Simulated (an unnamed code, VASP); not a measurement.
# One calculation of LaSi, two programs

```
CELL_PARAMETERS angstrom
3.70618 0.00000 0.00000
0.00000 3.70618 0.00000
0.00000 0.00000 3.70618
ATOMIC_POSITIONS crystal
La 0.00000 0.00000 0.00000
Si 0.50000 0.50000 0.50000
```

Alike in both runs: task single point; functional r2SCAN; k mesh 10 × 10 × 10; occupations gaussian, width 0.05 eV; no spin polarisation.

```csv
,VASP,unnamed code
version,VASP 6.6.1,unnamed code
potentials or method,"VASP PAW PBE potentials, release 64 (La, Si)","scalar-relativistic, plane waves, PAW"
plane-wave cutoff (eV),550,500
valence electrons in the cell,15,15
```

VASP gave:

| Quantity | Value |
| --- | --- |
| gap on the k mesh at the Fermi level (eV) | none |
| pressure (GPa) | 1.2 |

Estimate the unnamed code's values.

gap on the k mesh at the Fermi level (eV): none; pressure (GPa): 1.3.

VASP's potentials were made for PBE, not for r2SCAN. A gap of «none» marks a metal or a gap that the smearing closes. With one functional, cell and mesh, what is left measures potentials, basis and numerics.

Spin-orbit coupling is off throughout.

Cost of the runs:

|  | VASP | unnamed code |
| --- | --- | --- |
| wall time | not given | 3 s |
| run on | 1 core | 2 threads |
| processor | Intel Xeon 8481C | Arm Neoverse V2 |
| launch command | `mpirun -np 1 vasp_std > vasp.out` | `dft run input.yaml --threads 2 --pin off --max-ram 2662MiB --backend cpu --events-out ev --progress --plain --runs-dir out` |

Each run was timed once on a shared host, so it is rough. A time includes anything else that the run computed. The unnamed code was a development build.
